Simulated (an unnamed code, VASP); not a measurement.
## TePb: VASP beside the unnamed code

```
Pb Te
1.0
     5.49617    0.00000    0.00000
    -2.74808    4.75982    0.00000
     0.00000    0.00000    6.57361
Pb Te
2 2
Direct
  0.33333 0.66667 0.93888
  0.66667 0.33333 0.43888
  0.33333 0.66667 0.43112
  0.66667 0.33333 0.93112
```

Alike in both runs: functional r2SCAN; k mesh 6 × 6 × 4; occupations gaussian, width 0.02 eV; no spin polarisation.

The unnamed code relaxed the structure, and its values are those at the end. VASP's run is a single point on that final structure, the one shown.

|  | VASP | unnamed code |
| --- | --- | --- |
| version | VASP 6.6.1 | unnamed code |
| potentials or method | VASP PAW PBE potentials, release 64 (Pb_d, Te) | scalar-relativistic, plane waves, PAW |
| plane-wave cutoff (eV) | 520 | 500 |
| valence electrons in the cell | 40 | 60 |

|  | VASP | unnamed code | unnamed code less VASP |
| --- | --- | --- | --- |
| gap on the k mesh at the Fermi level (eV) | 1.40 | 1.40 | +0.001 |
| least direct gap on the mesh (eV) | 1.40 | 1.40 | +0.001 |
| pressure (GPa) | 0.0 | 0.1 | +0.01 |

VASP's potentials were made for PBE, not for r2SCAN. With one functional, cell and mesh, what is left measures potentials, basis and numerics. VASP's potentials hold 40 valence electrons a cell and the unnamed code's 60, so a difference there can come from the potentials and not from the codes.

Spin-orbit coupling is off throughout.

Time and hardware:

|  | VASP | unnamed code |
| --- | --- | --- |
| wall time | not given | 168 s |
| run on | 1 core | 1 thread |
| processor | Intel Xeon 6975P-C (Granite Rapids) | Arm Neoverse V2 |
| launch command | `mpirun -np 1 vasp_std > vasp.out` | `dft run input.yaml --threads 1 --pin off --max-ram 2560MiB --backend cpu --events-out ev --progress --plain --runs-dir out` |

Each run was timed once on a host shared with other jobs, which can slow it. The unnamed code's time covers its whole relaxation, of 6 steps. The unnamed code was a development build.
